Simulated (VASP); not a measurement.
# C (C2/m) in VASP: single point with PBE+D3(BJ)

Aim: the single point of C with PBE+D3(BJ).

All numbers are computed with VASP 6.6.1; they aren't measurements. Logs are shortened: lines on timing, memory, paths and dates and some standing lists are left out, and cuts for length are marked.

## (1) The cell of the first run

Symmetry: C2/m, No. 12, monoclinic system. Conventional cell: a = 2.465 Å, b = 4.269 Å, c = 3.574 Å, α = 90.00°, β = 93.43°, γ = 90.00°. Within 1.9 Å of C (site symmetry 2) lie 3 C at 1.42 Å.

## (2) Single point, PBE+D3(BJ) (shear of c along a, cell held: +6.0 %, then relaxed in part)

The input, INCAR:

```
SYSTEM = C
  PREC = Accurate
  ENCUT = 520
  EDIFF = 1E-6
  ISMEAR = 0
  SIGMA = 0.1
  LREAL = .False.
  LASPH = .True.
  NELM = 100
  ALGO = Fast
  ISIF = 2
  LWAVE = .False.
  LCHARG = .False.
  GGA = PE
  IVDW = 12
  NBANDS = 11
```

The input, KPOINTS:

```
regular mesh
0
Gamma
  24 24 14
  0 0 0
```

The input, POSCAR:

```
C
1.0
    2.4647381243      0.0000000000      0.0000000000
   -1.2323690621      2.1345258293      0.0000000000
    0.2140455693      0.0000000000      3.5674261550
C
2
Direct
    0.3333333334      0.6666666667      0.0000000000
    0.6666666667      0.3333333333      0.0000000000
```

Potentials or basis: VASP PAW PBE potentials, release 64 (C).

On the command line:

```console
cat potpaw_PBE.64/C/POTCAR > POTCAR
mpirun -np 1 vasp_std > vasp.out
```

OUTCAR:

```text
SYSTEM = C
   PREC = Accurate
   ENCUT = 520
   EDIFF = 1E-6
   ISMEAR = 0
   LREAL = .False.
   LASPH = .True.
   NELM = 100
   ISIF = 2
   GGA = PE
   IVDW = 12
 IVDW          = 12

 ion  position               nearest neighbor table
   1  0.333  0.667  0.000-   2 1.42   2 1.42   2 1.42
   2  0.667  0.333  0.000-   1 1.42   1 1.42   1 1.42

  LATTYP: Found a base centered monoclinic cell.
 ALAT       =     2.4647381243
 B/A-ratio  =     1.7320508076
 C/A-ratio  =     1.4499884259
 COS(beta)  =    -0.0598922907

  Lattice vectors:

 A1 = (  -1.2323690621,   2.1345258293,   0.0000000000)
 A2 = (  -1.2323690622,  -2.1345258293,   0.0000000000)
 A3 = (   0.2140455693,   0.0000000000,   3.5674261550)

Analysis of symmetry for initial positions (statically):
=====================================================================
 Subroutine PRICEL returns:
 Original cell was already a primitive cell.

 Routine SETGRP: Setting up the symmetry group for a
 base centered monoclinic supercell.

 Subroutine GETGRP returns: Found  4 space group operations
 (whereof  4 operations were pure point group operations)
 out of a pool of  4 trial point group operations.

The static configuration has the point symmetry C_2h.

Analysis of symmetry for dynamics (positions and initial velocities):
=====================================================================
 Subroutine PRICEL returns:
 Original cell was already a primitive cell.

 Routine SETGRP: Setting up the symmetry group for a
 base centered monoclinic supercell.

 Subroutine GETGRP returns: Found  4 space group operations
 (whereof  4 operations were pure point group operations)
 out of a pool of  4 trial point group operations.

The dynamic configuration has the point symmetry C_2h.

 Subroutine INISYM returns: Found  4 space group operations
 (whereof  4 operations are pure point group operations),
 and found     1 'primitive' translations

----------------------------------------------------------------------------------------

                                     Primitive cell

  volume of cell :      18.7684

  direct lattice vectors                    reciprocal lattice vectors
     2.464738124  0.000000000  0.000000000     0.405722616  0.234244062 -0.024343357
    -1.232369062  2.134525829  0.000000000     0.000000000  0.468488123  0.000000000
     0.214045569  0.000000000  3.567426155     0.000000000  0.000000000  0.280314141

  length of vectors
     2.464738124  2.464738124  3.573841753     0.469120156  0.468488123  0.280314141

  position of ions in fractional coordinates (direct lattice)
     0.333333333  0.666666667  0.000000000
     0.666666667  0.333333333  0.000000000

  ion indices of the primitive-cell ions
   primitive index   ion index
                 1           1
                 2           2

----------------------------------------------------------------------------------------

 KPOINTS: regular mesh

Automatic generation of k-mesh.
 Grid dimensions read from file:
 generate k-points for:   24   24   14

 Generating k-lattice:

  Cartesian coordinates                     Fractional coordinates (reciprocal lattice)
     0.016905109  0.009760169 -0.001014307     0.041666667 -0.000000000 -0.000000000
     0.000000000  0.019520338  0.000000000     0.000000000  0.041666667  0.000000000
     0.000000000  0.000000000  0.020022439     0.000000000  0.000000000  0.071428571

  Length of vectors
     0.019546673  0.019520338  0.020022439

  Shift w.r.t. Gamma in fractional coordinates (k-lattice)
     0.000000000  0.000000000  0.000000000

 Subroutine IBZKPT returns following result:
 ===========================================

 Found   2114 irreducible k-points:

 Following reciprocal coordinates:
            Coordinates               Weight
  0.000000  0.000000  0.000000      1.000000
  0.041667  0.000000  0.000000      4.000000
  0.083333  0.000000  0.000000      4.000000
  0.125000 -0.000000  0.000000      4.000000
  0.166667  0.000000 -0.000000      4.000000
  0.208333 -0.000000  0.000000      4.000000
[... 16 lines left out ...]
  0.375000  0.041667  0.000000      4.000000
  0.416667  0.041667  0.000000      4.000000
 [... further k-points ...]
   k-points           NKPTS =   2114   k-points in BZ     NKDIM =   2114   number of bands    NBANDS=     11
   number of dos      NEDOS =    301   number of ions     NIONS =      2
   total plane-waves  NPLWV =   9072
   dimension x,y,z NGX =    18 NGY =   18 NGZ =   28
   dimension x,y,z NGXF=    36 NGYF=   36 NGZF=   56
   ions per type =               2
   NGX,Y,Z   is equivalent  to a cutoff of  12.14, 12.14, 13.02 a.u.
   NGXF,Y,Z  is equivalent  to a cutoff of  24.28, 24.28, 26.05 a.u.
 SYSTEM =  C
   PREC   = accura    normal or accurate (medium, high low for compatibility)
   ISTART =      0    job   : 0-new  1-cont  2-samecut
   ICHARG =      2    charge: 1-file 2-atom 10-const
   ISPIN  =      1    spin polarized calculation?
   LNONCOLLINEAR =      F non collinear calculations
   LSORBIT =      F    spin-orbit coupling
   LASPH  =      T    aspherical Exc in radial PAW
   ENCUT  =  520.0 eV  38.22 Ry    6.18 a.u.   4.58  4.58  6.64*2*pi/ulx,y,z
   NELM   =    100;   NELMIN=  2; NELMDL= -5     # of ELM steps
   EDIFF  = 0.1E-05   stopping-criterion for ELM
   LREAL  =      F    real-space projection
   EDIFFG = 0.1E-04   stopping-criterion for IOM
   NSW    =      0    number of steps for IOM
   IBRION =     -1    ionic relax: 0-MD 1-quasi-New 2-CG
   NFREE  =      0    steps in history (QN), initial steepest desc. (CG)
   ISIF   =      2    stress and relaxation
   ISYM   =      2    0-nonsym 1-usesym 2-fastsym
   POTIM  = 0.5000    time-step for ionic-motion
   TEBEG  =    0.0;   TEEND  =   0.0 temperature during run
   PSTRESS=    0.0 pullay stress
   NELECT =       8.0000    total number of electrons
   NUPDOWN=      -1.0000    fix difference up-down
   EMIN   =  10.00;   EMAX   =-10.00  energy-range for DOS
   EFERMI =   0.00;   METHOD = LEGACY
   ISMEAR =     0;   SIGMA  =   0.10  broadening in eV -4-tet -1-fermi 0-gaus
   EFERMI_NEDOS =   21; number of points for ismear=-14 and -15
   IALGO  =     68    algorithm
   IMIX   =      4    mixing-type and parameters
     AMIX     =   0.40;   BMIX     =  1.00
     AMIX_MAG =   1.60;   BMIX_MAG =  1.00
  volume/ion in A,a.u.               =       9.38        63.33
  Fermi-wavevector in a.u.,A,eV,Ry     =   1.232052  2.328241 20.652998  1.517953
  Thomas-Fermi vector in A             =   2.366838
   LORBIT       =      0    0 simple, 1 ext, 2 COOP (PROOUT), +10 PAW based schemes
   GGA     = PE    functional components
   LHFCALC =     F    Hartree Fock is set to
   AEXX    =    0.0000 exact exchange contribution
   IVDW    =    12    specifies the selected vdW correction
   LEPSILON=     F    determine dielectric tensor
   LRPA    =     F    only Hartree local field effects (RPA)
 non-spin polarized calculation
 RMM-DIIS sequential band-by-band and
 Gauss-broadening in eV      SIGMA  =   0.10
  energy-cutoff  :      520.00
  volume of cell :       18.77
 maximum number of plane-waves:       521
   NGX =  9   NGY =  9   NGZ = 13

 number of electron       7.9999997 magnetization

 Free energy of the ion-electron system (eV)
  ---------------------------------------------------
  ext. energy  EPLUGINS =         0.00000000
  ---------------------------------------------------
  free energy    TOTEN  =       -18.42827998 eV

  energy without entropy =      -18.42821914  energy(sigma->0) =      -18.42824956

 E-fermi :   4.1691     XC(G=0):  -9.8887

 val. band max:        4.1486151141   @ k =  -0.3333  -0.3333   0.2857
 cond. band min:       4.1855886439   @ k =   0.3333   0.3333   0.2143
 fundamental gap:      0.0369735298
 Fermi energy:         4.1690915101

 k-point     1 :       0.0000    0.0000    0.0000
  band No.  band energies     occupation
      1     -15.4371      2.00000
      2      -2.6896      2.00000
      3       1.1413      2.00000
      4       1.1422      2.00000
      5       8.0127      0.00000
      6      12.4799      0.00000
      7      12.4828      0.00000
      8      15.7464      0.00000
      9      16.6005      0.00000
     10      26.4211      0.00000
     11      27.7715      0.00000

 k-point     2 :       0.0417    0.0000    0.0000
  band No.  band energies     occupation
      1     -15.3957      2.00000
      2      -2.6421      2.00000
      3       0.9718      2.00000
      4       1.0519      2.00000
      5       8.0643      0.00000
      6      12.5057      0.00000
      7      12.6599      0.00000
      8      15.6083      0.00000
      9      16.6713      0.00000
     10      26.5475      0.00000
     11      27.7111      0.00000

 k-point     3 :       0.0833    0.0000    0.0000
  band No.  band energies     occupation
      1     -15.2717      2.00000
      2      -2.4999      2.00000
      3       0.4872      2.00000
      4       0.8017      2.00000
      5       8.2194      0.00000
      6      12.5470      0.00000
      7      13.1777      0.00000
      8      15.2062      0.00000
      9      16.8953      0.00000
     10      26.8908      0.00000
     11      27.4991      0.00000
[... 267 lines left out ...]
 k-point    23 :       0.3750    0.0417    0.0000
  band No.  band energies     occupation
      1     -11.7731      2.00000
      2      -7.0682      2.00000
      3      -2.1310      2.00000
      4       1.2478      2.00000
      5       7.9590      0.00000
      6      11.7371      0.00000
      7      12.7564      0.00000
      8      18.0707      0.00000
      9      22.2863      0.00000
     10      22.7520      0.00000
     11      25.6406      0.00000

 k-point    24 :       0.4167    0.0417    0.0000
  band No.  band energies     occupation
      1     -11.0184      2.00000
      2      -8.0621      2.00000
      3      -2.2930      2.00000
      4       1.8737      2.00000
      5       7.1020      0.00000
      6      11.6762      0.00000
      7      13.7193      0.00000
      8      17.0380      0.00000
      9      22.4200      0.00000
     10      23.3233      0.00000
     11      26.1692      0.00000

 [... further k-points ...]

------------------------ aborting loop because EDIFF is reached ----------------------------------------

 Edisp (eV)   -0.29039

 E8    (eV) :    -0.0816

  FORCE on cell =-STRESS in cart. coord.  units (eV):
  Direction    XX          YY          ZZ          XY          YZ          ZX
  --------------------------------------------------------------------------------------
  -------------------------------------------------------------------------------------
  Total       0.07765     0.07574    -0.01125     0.00000     0.00000     0.02681
  in kB       6.62827     6.46544    -0.96029     0.00000     0.00000     2.28904
  external pressure =        4.04 kB  Pullay stress =        0.00 kB

 VOLUME and BASIS-vectors are now :
 -----------------------------------------------------------------------------
  energy-cutoff  :      520.00
  volume of cell :       18.77
      direct lattice vectors                 reciprocal lattice vectors
     2.464738124  0.000000000  0.000000000     0.405722616  0.234244062 -0.024343357
    -1.232369062  2.134525829  0.000000000     0.000000000  0.468488123  0.000000000
     0.214045569  0.000000000  3.567426155     0.000000000  0.000000000  0.280314141

 POSITION                                       TOTAL-FORCE (eV/Angst)
 -----------------------------------------------------------------------------------
      0.00000      1.42302      0.00000        -0.000000     -0.000121      0.000000
      1.23237      0.71151      0.00000         0.000000      0.000121     -0.000000
 -----------------------------------------------------------------------------------
    total drift:                               -0.000000     -0.000000      0.000000

  FREE ENERGIE OF THE ION-ELECTRON SYSTEM (eV)
  ---------------------------------------------------
  free  energy   TOTEN  =       -18.7186720685 eV

  energy  without entropy=      -18.7186112329  energy(sigma->0) =      -18.71864165
```

Wall time 6.1 min (1 thread of Oxide Virtual Turin-like, shared host); peak memory 0.39 GiB.

Results:

* Free energy: -18.7187 eV
* Pressure: 0.4 GPa
* Band gap on the k mesh: zero (bands 4 and 5 overlap by 0.88 eV)
* Dispersion energy per atom: -0.145 eV

Levels at points of the mesh, in eV from the Fermi level:
| k point | band 1 | band 2 | band 3 | band 4 | band 5 | band 6 | band 7 | band 8 |
| --- | --- | --- | --- | --- | --- | --- | --- | --- |
| (0.00, 0.00, 0.00) | -19.61 | -6.86 | -3.03 | -3.03 | 3.84 | 8.31 | 8.31 | 11.58 |
| (0.50, 0.00, 0.00) | -14.33 | -13.28 | -6.42 | -1.86 | 2.34 | 7.28 | 10.99 | 11.30 |
| (0.00, 0.50, 0.00) | -14.33 | -13.28 | -6.41 | -1.84 | 2.36 | 7.29 | 10.94 | 11.24 |
| (0.00, 0.00, 0.50) | -19.42 | -8.29 | -3.01 | -3.01 | 8.36 | 8.37 | 9.21 | 11.35 |
| (0.50, 0.00, 0.50) | -14.20 | -13.17 | -6.39 | -2.82 | 1.09 | 7.52 | 13.11 | 16.01 |
| (0.00, 0.50, 0.50) | -14.20 | -13.17 | -6.39 | -2.84 | 1.08 | 7.51 | 13.15 | 16.22 |

Caveat: the cell differs from its parent crystal (shear of c along a, cell held: +6.0 %, then relaxed in part).

The gap in the log of VASP goes by the Fermi energy; the results here count the filled bands.